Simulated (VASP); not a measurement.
# Si8CO16 (a cell with a defect) in VASP: single point with PBE

Aim: the single point of Si8CO16 (a cell with a defect) with PBE.

All numbers are computed with VASP 6.6.1; they aren't measurements. Logs are shortened: lines on timing, memory, paths and dates and some standing lists are left out, and cuts for length are marked.

### 1 The cell of the first run

The cell holds a defect, 25 atoms: a = 7.000 Å, b = 7.000 Å, c = 6.876 Å, α = 90.00°, β = 90.00°, γ = 90.00°.

### 2 Single point, PBE, collinear spin

INCAR reads:

```
SYSTEM = Si8CO16
PREC     = Accurate       ! precision mode
ENCUT    = 520            ! plane-wave cutoff, eV
EDIFF    = 1E-6           ! SCF threshold, eV
ISMEAR   = -1             ! smearing method
SIGMA    = 0.05           ! smearing width, eV
LREAL    = Auto         
LASPH    = .TRUE.         ! aspherical terms in the spheres
NELM     = 150            ! most SCF steps
ALGO     = Normal         ! electronic algorithm
ISIF     = 2              ! what is computed and relaxed
LWAVE    = .FALSE.        ! write WAVECAR
LCHARG   = .TRUE.         ! write CHGCAR
ISPIN    = 2              ! spin polarisation
MAGMOM   = 0 0 0 0 0 0 0 0 0 0 0 0 0 0 0 0 0 0 0 0 0 0 0 0 1 ! initial moments
LORBIT   = 11             ! projections on sites
GGA      = PE             ! functional
LELF     = .TRUE.         ! ELF
LVHAR    = .TRUE.       
NBANDS   = 88             ! bands
```

KPOINTS reads:

```
Automatic mesh
0
G
  1 1 1
  0 0 0
```

POSCAR reads:

```
Si8CO16
1.0
   -4.9501000000     -4.9501000000      0.0000000000
    4.9501000000     -4.9501000000      0.0000000000
    0.0000000000      0.0000000000      6.8760000000
Si O C
8 16 1
Direct
    0.1859620683      0.4922867653     -0.0087950533
   -0.0147742989      0.2005799278      0.2582880153
    0.7992912532      0.5080691953      0.4988430186
    0.0026615570      0.8087932224      0.7451344468
    0.7042052642      0.0018496037     -0.0022524418
    0.5041876726      0.6907574140      0.2278979046
    0.3217281554     -0.0081026554      0.5016667998
    0.5011698116      0.3041107257      0.7479300642
    0.3265248457      0.5544109547      0.1673297245
    0.9404979495      0.3265078073      0.4506058573
    0.6672937023      0.4539293763      0.6855719331
    0.0415168965      0.6557270200      0.9157077870
    0.9257637498      0.6961231275      0.5519908761
    0.6726353946      0.5475449086      0.3057921304
    0.0442819225      0.3287396711      0.0746678609
    0.3087338877      0.4196121083      0.8052571217
    0.8091005132      0.0629242487      0.2011098061
    0.4519287964      0.8225982442      0.4168977425
    0.1944410147      0.9265578564      0.6839916781
    0.5689540379      0.1789407690      0.9332901269
    0.4540181259      0.1715269567      0.5582860051
    0.1707934252      0.0576380478      0.3210627669
    0.5920446084      0.8037279309      0.0417169064
    0.8458109931      0.9644272234      0.8147536804
    0.2263410533      0.9681537504      0.1077150425
```

Potentials or basis: VASP PAW PBE potentials, release 64 (Si, O, C).

Run with:

```console
$ cat potpaw_PBE.64/Si/POTCAR potpaw_PBE.64/O/POTCAR potpaw_PBE.64/C/POTCAR > POTCAR
$ mpirun -np 1 vasp_gam > vasp.out
```

OUTCAR:

```text
SYSTEM = Si8CO16
   PREC = Accurate
   ENCUT = 520
   EDIFF = 1E-6
   ISMEAR = -1
   LREAL = Auto
   LASPH = .TRUE.
   NELM = 150
   ISIF = 2
   ISPIN = 2
   LORBIT = 11
   GGA = PE

 ion  position               nearest neighbor table
   1  0.186  0.492  0.991-  12 1.61  15 1.62   9 1.62  16 1.62   8 3.07   4 3.07   2 3.09   6 3.09

   2  0.985  0.201  0.258-  15 1.60  17 1.61  10 1.62  22 1.70  25 2.56   5 3.00   3 3.01   1 3.09

   3  0.799  0.508  0.499-  14 1.62  11 1.63  13 1.63  10 1.64   2 3.01   4 3.05   8 3.05   6 3.06

   4  0.003  0.809  0.745-  12 1.61  24 1.62  19 1.63  13 1.64   5 3.03   3 3.05   1 3.07   7 3.07

   5  0.704  0.002  0.998-  20 1.62  23 1.62  24 1.62  17 1.64   2 3.00   6 3.03   4 3.03   8 3.07

   6  0.504  0.691  0.228-   9 1.62  23 1.63  18 1.64  14 1.64   5 3.03   3 3.06   1 3.09   7 3.10

   7  0.322  0.992  0.502-  19 1.60  18 1.60  21 1.61  22 1.69   8 3.04   4 3.07   6 3.10
   8  0.501  0.304  0.748-  20 1.62  16 1.62  11 1.62  21 1.63   7 3.04   3 3.05   1 3.07   5 3.07

   9  0.327  0.554  0.167-   1 1.62   6 1.62
  10  0.940  0.327  0.451-   2 1.62   3 1.64
  11  0.667  0.454  0.686-   8 1.62   3 1.63
  12  0.042  0.656  0.916-   4 1.61   1 1.61
  13  0.926  0.696  0.552-   3 1.63   4 1.64
  14  0.673  0.548  0.306-   3 1.62   6 1.64
  15  0.044  0.329  0.075-   2 1.60   1 1.62
  16  0.309  0.420  0.805-   8 1.62   1 1.62
  17  0.809  0.063  0.201-   2 1.61   5 1.64
  18  0.452  0.823  0.417-   7 1.60   6 1.64
  19  0.194  0.927  0.684-   7 1.60   4 1.63
  20  0.569  0.179  0.933-   8 1.62   5 1.62
  21  0.454  0.172  0.558-   7 1.61   8 1.63
  22  0.171  0.058  0.321-  25 1.64   7 1.69   2 1.70
  23  0.592  0.804  0.042-   5 1.62   6 1.63
  24  0.846  0.964  0.815-   4 1.62   5 1.62
  25  0.226  0.968  0.108-  22 1.64   2 2.56

  LATTYP: Found a simple tetragonal cell.
 ALAT       =     7.0004985551
 C/A-ratio  =     0.9822157588

  Lattice vectors:

 A1 = (  -4.9501000000,  -4.9501000000,   0.0000000000)
 A2 = (   4.9501000000,  -4.9501000000,   0.0000000000)
 A3 = (   0.0000000000,   0.0000000000,   6.8760000000)

Analysis of symmetry for initial positions (statically):
=====================================================================
 Subroutine PRICEL returns:
 Original cell was already a primitive cell.

 Routine SETGRP: Setting up the symmetry group for a
 simple tetragonal supercell.

 Subroutine GETGRP returns: Found  1 space group operations
 (whereof  1 operations were pure point group operations)
 out of a pool of 16 trial point group operations.

The static configuration has the point symmetry C_1 .

Analysis of symmetry for dynamics (positions and initial velocities):
=====================================================================
 Subroutine PRICEL returns:
 Original cell was already a primitive cell.

 Routine SETGRP: Setting up the symmetry group for a
 simple tetragonal supercell.

 Subroutine GETGRP returns: Found  1 space group operations
 (whereof  1 operations were pure point group operations)
 out of a pool of 16 trial point group operations.

The dynamic configuration has the point symmetry C_1 .

Analysis of structural, dynamic, and magnetic symmetry:
=====================================================================
 Subroutine PRICEL returns:
 Original cell was already a primitive cell.

 Routine SETGRP: Setting up the symmetry group for a
 simple tetragonal supercell.

 Subroutine GETGRP returns: Found  1 space group operations
 (whereof  1 operations were pure point group operations)
 out of a pool of 16 trial point group operations.

The overall configuration has the point symmetry C_1 .

 Subroutine INISYM returns: Found  1 space group operations
 (whereof  1 operations are pure point group operations),
 and found     1 'primitive' translations

----------------------------------------------------------------------------------------

                                     Primitive cell

  volume of cell :     336.9720

  direct lattice vectors                    reciprocal lattice vectors
    -4.950100000 -4.950100000  0.000000000    -0.101008060 -0.101008060  0.000000000
     4.950100000 -4.950100000  0.000000000     0.101008060 -0.101008060  0.000000000
     0.000000000  0.000000000  6.876000000     0.000000000  0.000000000  0.145433392

[... 92 lines left out ...]
   ions per type =               8  16   1
   NGX,Y,Z   is equivalent  to a cutoff of  12.82, 12.82, 13.06 a.u.
   NGXF,Y,Z  is equivalent  to a cutoff of  25.65, 25.65, 26.11 a.u.
 SYSTEM =  Si8CO16
   PREC   = accura    normal or accurate (medium, high low for compatibility)
   ISTART =      0    job   : 0-new  1-cont  2-samecut
   ICHARG =      2    charge: 1-file 2-atom 10-const
   ISPIN  =      2    spin polarized calculation?
   LNONCOLLINEAR =      F non collinear calculations
   LSORBIT =      F    spin-orbit coupling
   LASPH  =      T    aspherical Exc in radial PAW
   ENCUT  =  520.0 eV  38.22 Ry    6.18 a.u.  13.02 13.02 12.78*2*pi/ulx,y,z
   NELM   =    150;   NELMIN=  2; NELMDL= -5     # of ELM steps
   EDIFF  = 0.1E-05   stopping-criterion for ELM
   LREAL  =      T    real-space projection
   EDIFFG = 0.1E-04   stopping-criterion for IOM
   NSW    =      0    number of steps for IOM
   IBRION =     -1    ionic relax: 0-MD 1-quasi-New 2-CG
   NFREE  =      0    steps in history (QN), initial steepest desc. (CG)
   ISIF   =      2    stress and relaxation
   ISYM   =      2    0-nonsym 1-usesym 2-fastsym
   POTIM  = 0.5000    time-step for ionic-motion
   TEBEG  =    0.0;   TEEND  =   0.0 temperature during run
   PSTRESS=    0.0 pullay stress
   NELECT =     132.0000    total number of electrons
   NUPDOWN=      -1.0000    fix difference up-down
   EMIN   =  10.00;   EMAX   =-10.00  energy-range for DOS
   EFERMI =   0.00;   METHOD = LEGACY
   ISMEAR =    -1;   SIGMA  =   0.05  broadening in eV -4-tet -1-fermi 0-gaus
   EFERMI_NEDOS =   21; number of points for ismear=-14 and -15
   IALGO  =     38    algorithm
   IMIX   =      4    mixing-type and parameters
     AMIX     =   0.40;   BMIX     =  1.00
     AMIX_MAG =   1.60;   BMIX_MAG =  1.00
  volume/ion in A,a.u.               =      13.48        90.96
  Fermi-wavevector in a.u.,A,eV,Ry     =   1.197848  2.263604 19.522165  1.434839
  Thomas-Fermi vector in A             =   2.333752
   LORBIT       =     11    0 simple, 1 ext, 2 COOP (PROOUT), +10 PAW based schemes
   GGA     = PE    functional components
   LHFCALC =     F    Hartree Fock is set to
   AEXX    =    0.0000 exact exchange contribution
   IVDW    =     0    specifies the selected vdW correction
   LEPSILON=     F    determine dielectric tensor
   LRPA    =     F    only Hartree local field effects (RPA)
 spin polarized calculation
  energy-cutoff  :      520.00
  volume of cell :      336.97
 maximum number of plane-waves:      4537
 NGX is ok and might be reduce to    54

 number of electron     132.0000020 magnetization       2.0000759

 Free energy of the ion-electron system (eV)
  ---------------------------------------------------
  ext. energy  EPLUGINS =         0.00000000
  ---------------------------------------------------
  free energy    TOTEN  =      -191.04968888 eV

  energy without entropy =     -191.04968884  energy(sigma->0) =     -191.04968886

 E-fermi :   4.8522     XC(G=0):  -8.8178

 val. band max:        3.9734180406   @ k =   0.0000   0.0000   0.0000
 cond. band min:       5.7311002917   @ k =   0.0000   0.0000   0.0000
 fundamental gap:      1.7576822511
 Fermi energy:         4.8522010431

 spin component 1

 k-point     1 :       0.0000    0.0000    0.0000
  band No.  band energies     occupation
      1     -19.3154      1.00000
      2     -18.5784      1.00000
      3     -18.1473      1.00000
      4     -17.9569      1.00000
      5     -17.9529      1.00000
      6     -17.9355      1.00000
[... 70 lines left out ...]
     77      10.0555      0.00000
     78      10.1816      0.00000
 Fermi energy:         4.8522010431

 spin component 2

 k-point     1 :       0.0000    0.0000    0.0000
  band No.  band energies     occupation
      1     -19.2346      1.00000
      2     -18.5397      1.00000
      3     -18.1356      1.00000
      4     -17.9525      1.00000
      5     -17.9362      1.00000
      6     -17.9216      1.00000
[... 70 lines left out ...]
     77      10.0968      0.00000
     78      10.2880      0.00000
 [bands above 78 left out]

------------------------ aborting loop because EDIFF is reached ----------------------------------------

  FORCE on cell =-STRESS in cart. coord.  units (eV):
  Direction    XX          YY          ZZ          XY          YZ          ZX
  --------------------------------------------------------------------------------------
  -------------------------------------------------------------------------------------
  Total        6.2808435      6.1243802      6.3934460     -0.0952899      0.6143599      0.5015364
  in kB       29.8630900     29.1191648     30.3984734     -0.4530683      2.9210545      2.3846204
  external PRESSURE =      29.7935760 kB  Pullay stress =       0.0000000 kB

 VOLUME and BASIS-vectors are now :
 -----------------------------------------------------------------------------
  energy-cutoff  :      520.00
  volume of cell :      336.97
      direct lattice vectors                 reciprocal lattice vectors
    -4.950100000 -4.950100000  0.000000000    -0.101008060 -0.101008060  0.000000000
     4.950100000 -4.950100000  0.000000000     0.101008060 -0.101008060  0.000000000
     0.000000000  0.000000000  6.876000000     0.000000000  0.000000000  0.145433392

 POSITION                                       TOTAL-FORCE (eV/Angst)
 -----------------------------------------------------------------------------------
      1.51634     -3.35740      6.81553         0.046145      0.054676     -0.004900
     -3.88408     -5.86986      1.77599        -0.018094      0.009920      0.036020
     -1.44158     -6.47156      3.43004        -0.010401     -0.013633     -0.001614
      3.99043     -4.01678      5.12354         0.014541     -0.013913     -0.017328
     -3.47673     -3.49504      6.86051         0.022202     -0.012510     -0.008106
      0.92354     -5.91510      1.56703        -0.014448      0.023196     -0.007426
[... 17 lines left out ...]
      0.58716     -8.96086      5.60225        -0.001716     -0.003635      0.008444
      3.67205     -5.91287      0.74065        -0.033229      0.002997     -0.018775
 -----------------------------------------------------------------------------------
    total drift:                               -0.003879     -0.007241      0.009083

  FREE ENERGIE OF THE ION-ELECTRON SYSTEM (eV)
  ---------------------------------------------------
  free  energy   TOTEN  =      -191.0496888803 eV

  energy  without entropy=     -191.0496888371  energy(sigma->0) =     -191.04968886

 total charge

# of ion       s       p       d       tot
------------------------------------------
    1        0.642   0.995   0.000   1.638
    2        0.643   0.977   0.000   1.620
    3        0.643   0.979   0.000   1.622
    4        0.642   0.986   0.000   1.628
    5        0.643   0.985   0.000   1.629
    6        0.636   0.970   0.000   1.607
[... 17 lines left out ...]
   24        1.551   3.691   0.000   5.242
   25        0.997   1.136   0.000   2.133
--------------------------------------------------
tot         30.941  67.985   0.000  98.926

 magnetization (x)

# of ion       s       p       d       tot
------------------------------------------
    1        0.000   0.001   0.000   0.001
    2        0.001   0.003   0.000   0.004
    3        0.000   0.000   0.000   0.000
    4        0.000   0.000   0.000   0.000
    5        0.000   0.001   0.000   0.001
    6       -0.000  -0.000   0.000  -0.001
[... 17 lines left out ...]
   24        0.000   0.005   0.000   0.005
   25        0.043   0.858   0.000   0.901
--------------------------------------------------
tot          0.054   0.988   0.000   1.042
```

Wall time 2.2 min (1 thread of Intel Xeon Platinum 8259CL at 2.50GHz (Skylake/Cascade Lake), shared host); peak memory 0.48 GiB.

Results:

```
Free energy                                           : -191.0497 eV
Pressure                                              : 3.0 GPa
Largest force                                         : 0.072 eV/Å
Net moment                                            : 2.00 μB per cell
Site moments                                          : Si +0.00, -0.00, +0.01 (each value once); O +0.01, +0.00, -0.00, +0.02, +0.03 (each value once); C +0.90 μB
Valence electrons inside the program's atomic spheres : Si 1.64, 1.62, 1.63, 1.61 (each value once); O 5.24, 5.23, 5.25, 5.18 (each value once); C 2.13
```

Forces on the atoms (eV/Å):
```
Si   0.046  0.055 -0.005
Si  -0.018  0.010  0.036
Si  -0.010 -0.014 -0.002
Si   0.015 -0.014 -0.017
Si   0.022 -0.013 -0.008
Si  -0.014  0.023 -0.007
Si   0.064  0.002 -0.019
Si   0.005 -0.033  0.011
O   -0.012 -0.028  0.004
O    0.010 -0.020 -0.003
O   -0.013  0.003 -0.009
O   -0.005 -0.024  0.003
O   -0.004  0.004  0.020
O    0.004  0.001  0.007
O   -0.019 -0.019 -0.014
O    0.009  0.007 -0.002
O    0.002  0.013 -0.013
O   -0.028  0.023 -0.024
O   -0.002  0.017  0.006
O    0.003  0.018 -0.009
O    0.008 -0.012  0.002
O   -0.032 -0.016  0.039
O    0.005  0.016  0.013
O   -0.002 -0.004  0.008
C   -0.033  0.003 -0.019
```

Stress tensor (GPa, compression positive):
```
 2.99 -0.05  0.24
-0.05  2.91  0.29
 0.24  0.29  3.04
```

Levels at points of the mesh, in eV from the Fermi level:
Spin up:
```csv
k point,band 65,band 66,band 67,band 68,band 69,band 70
"(0.00, 0.00, 0.00)",-4.41,-1.50,-0.88,1.53,2.91,4.18
```
Spin down:
```tsv
k point	band 61	band 62	band 63	band 64	band 65	band 66	band 67	band 68	band 69	band 70
(0.00, 0.00, 0.00)	-4.91	-4.72	-4.66	-4.43	-4.18	0.88	1.58	1.73	3.52	4.23
```

Caveat: the k points lie up to 0.91 Å⁻¹ apart, too coarse for converged energies, forces and pressures.
